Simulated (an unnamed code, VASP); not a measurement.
ZrC3: VASP beside the unnamed code

Contents of INCAR:

```
SYSTEM = ZrC3
ALGO = Normal
EDIFF = 1E-6
ENCUT = 600
GGA = PE
GGA_COMPAT = .FALSE.
ISIF = 2
ISMEAR = 0
LASPH = .TRUE.
LCHARG = .TRUE.
LELF = .TRUE.
LREAL = .FALSE.
LVHAR = .TRUE.
LWAVE = .FALSE.
NBANDS = 34
NELM = 120
PREC = Accurate
SIGMA = 0.1
```

The input KPOINTS:

```
k-points
0
G
  6 6 4
  0 0 0
```

The input POSCAR:

```
ZrC3
1.0
    3.9058448733      0.0000000000      0.0000000000
   -1.9529224367      3.3825608836      0.0000000000
    0.0000000000      0.0000000000      6.8236074373
Zr C
2 6
Direct
    0.3333333333      0.6666666667      0.2500000000
    0.6666666667      0.3333333333      0.7500000000
    0.0000000000      0.0000000000      0.2500000000
    0.0000000000      0.0000000000      0.7500000000
    0.3333333333      0.6666666667      0.5833000000
    0.6666666667      0.3333333333      0.0833000000
    0.3333333333      0.6666666667      0.9167000000
    0.6666666667      0.3333333333      0.4167000000
```

Input for the unnamed code:

```yaml
crystal:
  lattice:
    - [3.9058448733, 0.0, 0.0]
    - [-1.9529224367, 3.3825608836, 0.0]
    - [0.0, 0.0, 6.8236074373]
  atoms:
    - { symbol: Zr, position: [0.3333333333, 0.6666666667, 0.25] }
    - { symbol: Zr, position: [0.6666666667, 0.3333333333, 0.75] }
    - { symbol: C, position: [0.0, 0.0, 0.25] }
    - { symbol: C, position: [0.0, 0.0, 0.75] }
    - { symbol: C, position: [0.3333333333, 0.6666666667, 0.5833] }
    - { symbol: C, position: [0.6666666667, 0.3333333333, 0.0833] }
    - { symbol: C, position: [0.3333333333, 0.6666666667, 0.9167] }
    - { symbol: C, position: [0.6666666667, 0.3333333333, 0.4167] }
basis:
  ecutwfc: 420
kpoints:
  mp_grid: { grid: [6, 6, 4] }
hamiltonian:
  xc: pbe
scf:
  occupations: { method: gaussian, width: 0.1 }
  lower_state_search: "off"
output:
  forces: true
  stress: true
  eigenvalues: true
```

Alike in both runs: task single point; functional PBE; k mesh 6 × 6 × 4; occupations gaussian, width 0.1 eV; no spin polarisation.

```csv
,VASP,unnamed code
version,VASP 6.6.1,unnamed code
potentials or method,"VASP PAW PBE potentials, release 64 (Zr_sv, C), cutoff 600 eV","scalar-relativistic, plane waves, PAW"
valence electrons in the cell,48,48
```

|  | VASP | unnamed code | unnamed code less VASP |
| --- | --- | --- | --- |
| gap on the k mesh at the Fermi level (eV) | none | none | - |
| pressure (GPa) | -1.8 | -1.8 | -0.06 |
| traceless stress, the component that is largest in VASP (GPa) | 0.77 | 0.76 | -0.014 |
| rms of the force components (eV/Å) | 0.331 | 0.330 | -0.0013 |

Atom by atom the forces differ by 0.001 eV/Å (rms over components). A gap of «none» marks a metal or a gap that the smearing closes.

Cost of the runs:

- unnamed code: 1.8 s of wall time on 1 thread of an Intel Xeon 6975P-C (Granite Rapids), started by `dft run input.yaml --threads 1 --pin off --max-ram 2560MiB --backend cpu --events-out ev --progress --plain --runs-dir out`.

Each run was timed once on a host shared with other jobs, which can slow it. A time includes anything else that the run computed. The unnamed code was a development build. These times show the scale of the cost.
